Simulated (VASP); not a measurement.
# Zn16O17 (a cell with a defect) in VASP: a series of runs

Aim: see how the results for Zn16O17 (a cell with a defect) move with the level of theory and the settings. Levels: PBE, PBE0. Tasks: single point.

Everything below comes from runs of VASP 6.6.1. Logs are shortened: lines on timing, memory, paths and dates and some standing lists are left out, and cuts for length are marked.

## 1. The cell of the first run

The cell holds a defect, 33 atoms: a = 6.560 Å, b = 6.560 Å, c = 10.588 Å, α = 90.00°, β = 90.00°, γ = 120.00°.

## 2. Single point, PBE

INCAR

```
PREC = Accurate
ENCUT = 520
EDIFF = 1E-6
ISMEAR = -1
SIGMA = 0.01
LREAL = Auto
LASPH = True
NELM = 120
ALGO = Normal
ISIF = 2
LWAVE = False
LCHARG = False
GGA = PE
NBANDS = 169
GGA_COMPAT = False
```

KPOINTS

```
Automatic mesh
0
Gamma
  1 1 1
```

POSCAR

```
Zn16O17
1.0
    6.5598299816      0.0000000000      0.0000000000
   -3.2799149908      5.6809794086      0.0000000000
    0.0000000000      0.0000000000     10.5880969600
Zn O
16 17
Direct
    0.3355872030      0.1882709140      0.2512975561
    0.1630988494      0.3369669695      0.0007866973
    0.3283846456      0.1706322894      0.7484898519
    0.1543747077      0.3271961187      0.5005951411
    0.3452126317      0.6614131461      0.2631932006
    0.1626953439      0.8354439289     -0.0207569215
    0.3269651416      0.6635082486      0.7446724019
    0.1603445339      0.8357574751      0.5021548159
    0.8299582455      0.1748029566      0.2455198819
    0.6604427652      0.3363809693      0.0007701943
    0.8272625633      0.1678519512      0.7553443601
    0.6582633009      0.3269924183      0.5009329068
    0.7986686765      0.6595535497      0.2628959857
    0.6594533641      0.8299860641     -0.0026524737
    0.8242655725      0.6636461084      0.7453290057
    0.6642332997      0.8421500442      0.5042874229
    0.3256616799      0.1655872054      0.4362284442
    0.1660159034      0.3513738672      0.1880651050
    0.3311217391      0.1755711811      0.9336202448
    0.1555906278      0.3292521627      0.6854879739
    0.3277013474      0.6660185542      0.4463395876
    0.3022007152      0.8815324831      0.1643424597
    0.3286003323      0.6628763345      0.9286653352
    0.1613497847      0.8353584390      0.6877912827
    0.8262841605      0.1670335372      0.4328078178
    0.6682055226      0.3493002646      0.1882182575
    0.8275236662      0.1682744675      0.9417774139
    0.6601368694      0.3294637497      0.6859545053
    0.8235628262      0.6653024947      0.4461493671
    0.6642819443      0.8448300019      0.1839644822
    0.8244438270      0.6632947801      0.9296190457
    0.6628191836      0.8375370484      0.6886291962
    0.0628387058     -0.1151725918      0.1665087070
```

Potentials or basis: VASP PAW PBE potentials, release 64 (Zn, O).

On the command line:

```
> cat potpaw_PBE.64/Zn/POTCAR potpaw_PBE.64/O/POTCAR > POTCAR
> mpirun -np 1 vasp_gam > vasp.out
```

OUTCAR:

```text
PREC = Accurate
   ENCUT = 520
   EDIFF = 1E-6
   ISMEAR = -1
   LREAL = Auto
   LASPH = True
   NELM = 120
   ISIF = 2
   GGA = PE

 ion  position               nearest neighbor table
   1  0.336  0.188  0.251-  17 1.96  26 2.00  18 2.01  33 2.10  22 2.12
   2  0.163  0.337  0.001-  18 1.98  19 2.00  23 2.00  27 2.01
   3  0.328  0.171  0.748-  19 1.96  20 2.00  28 2.00  24 2.01
   4  0.154  0.327  0.501-  20 1.96  25 2.00  21 2.01  17 2.01
   5  0.345  0.661  0.263-  22 1.92  18 1.94  21 1.94  30 2.00  13 2.98
   6  0.163  0.835  0.979-  19 1.99  31 1.99  23 2.00  22 2.12  33 2.16
   7  0.327  0.664  0.745-  23 1.95  32 2.00  20 2.00  24 2.01
   8  0.160  0.836  0.502-  24 1.97  17 2.00  29 2.00  21 2.00
   9  0.830  0.175  0.246-  25 1.98  30 1.98  18 2.00  26 2.00
  10  0.660  0.336  0.001-  26 1.99  19 2.00  27 2.00  31 2.00
  11  0.827  0.168  0.755-  27 1.97  32 2.01  20 2.01  28 2.01
  12  0.658  0.327  0.501-  28 1.96  25 2.00  29 2.01  17 2.01
  13  0.799  0.660  0.263-  33 1.92  26 1.94  29 1.95  30 2.01   5 2.98
  14  0.659  0.830  0.997-  30 1.98  27 2.01  23 2.02  31 2.02
  15  0.824  0.664  0.745-  31 1.95  32 2.00  28 2.00  24 2.01
  16  0.664  0.842  0.504-  32 1.95  25 1.99  29 2.01  21 2.01
  17  0.326  0.166  0.436-   1 1.96   8 2.00  12 2.01   4 2.01
  18  0.166  0.351  0.188-   5 1.94   2 1.98   9 2.00   1 2.01
  19  0.331  0.176  0.934-   3 1.96   6 1.99  10 2.00   2 2.00
[... 12 lines left out ...]
  32  0.663  0.838  0.689-  16 1.95  15 2.00   7 2.00  11 2.01
  33  0.063  0.885  0.167-  22 1.58  13 1.92   1 2.10   6 2.16

  LATTYP: Found a hexagonal cell.
 ALAT       =     6.5598299816
 C/A-ratio  =     1.6140810036

  Lattice vectors:

 A1 = (   6.5598299816,   0.0000000000,   0.0000000000)
 A2 = (  -3.2799149908,   5.6809794086,   0.0000000000)
 A3 = (   0.0000000000,   0.0000000000,  10.5880969600)

Analysis of symmetry for initial positions (statically):
=====================================================================
 Subroutine PRICEL returns:
 Original cell was already a primitive cell.

 Routine SETGRP: Setting up the symmetry group for a
 hexagonal supercell.

 Subroutine GETGRP returns: Found  1 space group operations
 (whereof  1 operations were pure point group operations)
 out of a pool of 24 trial point group operations.

The static configuration has the point symmetry C_1 .

Analysis of symmetry for dynamics (positions and initial velocities):
=====================================================================
 Subroutine PRICEL returns:
 Original cell was already a primitive cell.

 Routine SETGRP: Setting up the symmetry group for a
 hexagonal supercell.

 Subroutine GETGRP returns: Found  1 space group operations
 (whereof  1 operations were pure point group operations)
 out of a pool of 24 trial point group operations.

The dynamic configuration has the point symmetry C_1 .

 Subroutine INISYM returns: Found  1 space group operations
 (whereof  1 operations are pure point group operations),
 and found     1 'primitive' translations

----------------------------------------------------------------------------------------

                                     Primitive cell

  volume of cell :     394.5788

  direct lattice vectors                    reciprocal lattice vectors
     6.559829982  0.000000000  0.000000000     0.152442975  0.088012993  0.000000000
    -3.279914991  5.680979409  0.000000000     0.000000000  0.176025986  0.000000000
     0.000000000  0.000000000 10.588096960     0.000000000  0.000000000  0.094445678

  length of vectors
     6.559829982  6.559829982 10.588096960     0.176025986  0.176025986  0.094445678

  position of ions in fractional coordinates (direct lattice)
     0.335587203  0.188270914  0.251297556
     0.163098849  0.336966969  0.000786697
     0.328384646  0.170632289  0.748489852
     0.154374708  0.327196119  0.500595141
     0.345212632  0.661413146  0.263193201
     0.162695344  0.835443929  0.979243078
[... 25 lines left out ...]
     0.662819184  0.837537048  0.688629196
     0.062838706  0.884827408  0.166508707

  ion indices of the primitive-cell ions
   primitive index   ion index
                 1           1
                 2           2
                 3           3
                 4           4
                 5           5
                 6           6
[... 25 lines left out ...]
                32          32
                33          33

----------------------------------------------------------------------------------------

 KPOINTS: Automatic mesh

Automatic generation of k-mesh.
 Grid dimensions read from file:
 generate k-points for:    1    1    1

 Generating k-lattice:

  Cartesian coordinates                     Fractional coordinates (reciprocal lattice)
     0.152442975  0.088012993  0.000000000     1.000000000  0.000000000  0.000000000
     0.000000000  0.176025986  0.000000000     0.000000000  1.000000000  0.000000000
     0.000000000  0.000000000  0.094445678     0.000000000  0.000000000  1.000000000

  Length of vectors
     0.176025986  0.176025986  0.094445678

  Shift w.r.t. Gamma in fractional coordinates (k-lattice)
     0.000000000  0.000000000  0.000000000

 Subroutine IBZKPT returns following result:
 ===========================================

 Found      1 irreducible k-points:

 Following reciprocal coordinates:
            Coordinates               Weight
  0.000000  0.000000  0.000000      1.000000
   k-points           NKPTS =      1   k-points in BZ     NKDIM =      1   number of bands    NBANDS=    169
   number of dos      NEDOS =    301   number of ions     NIONS =     33
   total plane-waves  NPLWV = 200000
   dimension x,y,z NGX =    50 NGY =   50 NGZ =   80
   dimension x,y,z NGXF=   100 NGYF=  100 NGZF=  160
   ions per type =              16  17
   NGX,Y,Z   is equivalent  to a cutoff of  12.67, 12.67, 12.56 a.u.
   NGXF,Y,Z  is equivalent  to a cutoff of  25.34, 25.34, 25.12 a.u.
 SYSTEM =  unknown system
   PREC   = accura    normal or accurate (medium, high low for compatibility)
   ISTART =      0    job   : 0-new  1-cont  2-samecut
   ICHARG =      2    charge: 1-file 2-atom 10-const
   ISPIN  =      1    spin polarized calculation?
   LNONCOLLINEAR =      F non collinear calculations
   LSORBIT =      F    spin-orbit coupling
   LASPH  =      T    aspherical Exc in radial PAW
   ENCUT  =  520.0 eV  38.22 Ry    6.18 a.u.  12.20 12.20 19.69*2*pi/ulx,y,z
   NELM   =    120;   NELMIN=  2; NELMDL= -5     # of ELM steps
   EDIFF  = 0.1E-05   stopping-criterion for ELM
   LREAL  =      T    real-space projection
   EDIFFG = 0.1E-04   stopping-criterion for IOM
   NSW    =      0    number of steps for IOM
[... 5 lines left out ...]
   TEBEG  =    0.0;   TEEND  =   0.0 temperature during run
   PSTRESS=    0.0 pullay stress
   NELECT =     294.0000    total number of electrons
   NUPDOWN=      -1.0000    fix difference up-down
   EMIN   =  10.00;   EMAX   =-10.00  energy-range for DOS
   EFERMI =   0.00;   METHOD = LEGACY
   ISMEAR =    -1;   SIGMA  =   0.01  broadening in eV -4-tet -1-fermi 0-gaus
   EFERMI_NEDOS =   21; number of points for ismear=-14 and -15
   IALGO  =     38    algorithm
   IMIX   =      4    mixing-type and parameters
     AMIX     =   0.40;   BMIX     =  1.00
     AMIX_MAG =   1.60;   BMIX_MAG =  1.00
  volume/ion in A,a.u.               =      11.96        80.69
  Fermi-wavevector in a.u.,A,eV,Ry     =   1.484155  2.804647 29.969787  2.202717
  Thomas-Fermi vector in A             =   2.597727
   LORBIT       =      0    0 simple, 1 ext, 2 COOP (PROOUT), +10 PAW based schemes
   GGA     = PE    functional components
   LHFCALC =     F    Hartree Fock is set to
   AEXX    =    0.0000 exact exchange contribution
   IVDW    =     0    specifies the selected vdW correction
   LEPSILON=     F    determine dielectric tensor
   LRPA    =     F    only Hartree local field effects (RPA)
 non-spin polarized calculation
  energy-cutoff  :      520.00
  volume of cell :      394.58
 maximum number of plane-waves:      5306
 NGX is ok and might be reduce to    50
   NGX = 25   NGY = 25   NGZ = 39

 number of electron     294.0000050 magnetization

 Free energy of the ion-electron system (eV)
  ---------------------------------------------------
  ext. energy  EPLUGINS =         0.00000000
  ---------------------------------------------------
  free energy    TOTEN  =      -140.69670705 eV

  energy without entropy =     -140.69670705  energy(sigma->0) =     -140.69670705

 E-fermi :   1.5701     XC(G=0): -10.7949

 val. band max:        1.2373258841   @ k =   0.0000   0.0000   0.0000
 cond. band min:       1.9952215428   @ k =   0.0000   0.0000   0.0000
 fundamental gap:      0.7578956587
 Fermi energy:         1.5701300496

 k-point     1 :       0.0000    0.0000    0.0000
  band No.  band energies     occupation
      1     -19.1133      2.00000
      2     -16.6214      2.00000
      3     -16.2893      2.00000
      4     -16.2292      2.00000
      5     -16.0881      2.00000
      6     -16.0435      2.00000
[... 151 lines left out ...]
    158       6.9043      0.00000
    159       7.0034      0.00000
 [bands above 159 left out]

------------------------ aborting loop because EDIFF is reached ----------------------------------------

  FORCE on cell =-STRESS in cart. coord.  units (eV):
  Direction    XX          YY          ZZ          XY          YZ          ZX
  --------------------------------------------------------------------------------------
  -------------------------------------------------------------------------------------
  Total       13.0645307     16.8114428      7.1569631     -0.0763963     -0.2487527     -0.1411552
  in kB       53.0482044     68.2624484     29.0606720     -0.3102054     -1.0100540     -0.5731573
  external PRESSURE =      50.1237749 kB  Pullay stress =       0.0000000 kB

 VOLUME and BASIS-vectors are now :
 -----------------------------------------------------------------------------
  energy-cutoff  :      520.00
  volume of cell :      394.58
      direct lattice vectors                 reciprocal lattice vectors
     6.559829982  0.000000000  0.000000000     0.152442975  0.088012993  0.000000000
    -3.279914991  5.680979409  0.000000000     0.000000000  0.176025986  0.000000000
     0.000000000  0.000000000 10.588096960     0.000000000  0.000000000  0.094445678

 POSITION                                       TOTAL-FORCE (eV/Angst)
 -----------------------------------------------------------------------------------
      1.58388      1.06956      2.66076         0.002413      0.011755      0.004303
     -0.03532      1.91430      0.00833        -0.002619     -0.003532      0.008516
      1.59449      0.96936      7.92508         0.000892     -0.001740     -0.009527
     -0.06050      1.85879      5.30035         0.003388     -0.003914     -0.020415
      0.09516      3.75747      2.78672         0.011396     -0.011692      0.017449
     -1.67293      4.74614     10.36832        -0.001173     -0.009636     -0.001889
[... 25 lines left out ...]
      1.60093      4.75803      7.29127        -0.001789      0.001573      0.021987
     -2.48995      5.02669      1.76301        -0.088330      0.013506     -0.023316
 -----------------------------------------------------------------------------------
    total drift:                                0.003224     -0.018363     -0.004840

  FREE ENERGIE OF THE ION-ELECTRON SYSTEM (eV)
  ---------------------------------------------------
  free  energy   TOTEN  =      -140.6967070545 eV

  energy  without entropy=     -140.6967070545  energy(sigma->0) =     -140.69670705
```

Run time: 4.4 min. Hardware: 1 thread of Intel Xeon 8481C, shared host; peak memory 0.44 GiB.

Results:

| Property | Result |
| --- | --- |
| Free energy | -140.6967 eV |
| Pressure | 5.0 GPa |
| Largest force | 0.092 eV/Å |
| Band gap on the k mesh | 0.76 eV |

Forces in eV/Å, atoms in the order of the input:
```
Zn   0.002  0.012  0.004
Zn  -0.003 -0.004  0.009
Zn   0.001 -0.002 -0.010
Zn   0.003 -0.004 -0.020
Zn   0.011 -0.012  0.017
Zn  -0.001 -0.010 -0.002
Zn  -0.002  0.001 -0.021
Zn   0.002  0.003 -0.023
Zn   0.002  0.005 -0.013
Zn   0.001  0.000  0.012
Zn  -0.003  0.000 -0.001
Zn  -0.002 -0.005 -0.019
Zn  -0.004 -0.013  0.019
Zn   0.002 -0.003  0.000
Zn   0.001 -0.001 -0.019
Zn   0.000  0.003 -0.019
O   -0.001  0.002  0.010
O   -0.012 -0.013 -0.006
O   -0.002  0.017  0.001
O   -0.001  0.004  0.017
O    0.000 -0.001  0.021
O    0.086  0.021 -0.016
O    0.009 -0.003  0.008
O   -0.001 -0.003  0.015
O    0.002 -0.002  0.001
O    0.006 -0.005 -0.009
O    0.003 -0.004  0.006
O    0.006  0.000  0.010
O   -0.003 -0.001  0.019
O   -0.001  0.006 -0.005
O   -0.014 -0.005  0.014
O   -0.002  0.002  0.022
O   -0.088  0.014 -0.023
```

Levels at points of the mesh, in eV from the valence-band top:
```csv
k point,band 143,band 144,band 145,band 146,band 147,band 148,band 149,band 150,band 151,band 152
"(0.00, 0.00, 0.00)",-0.37,-0.13,-0.06,-0.02,0.00,0.76,3.23,3.54,3.65,4.93
```

Caveat: the k points lie up to 1.11 Å⁻¹ apart, too coarse for converged energies, forces and pressures.

(Continued in part 2 of 2.)
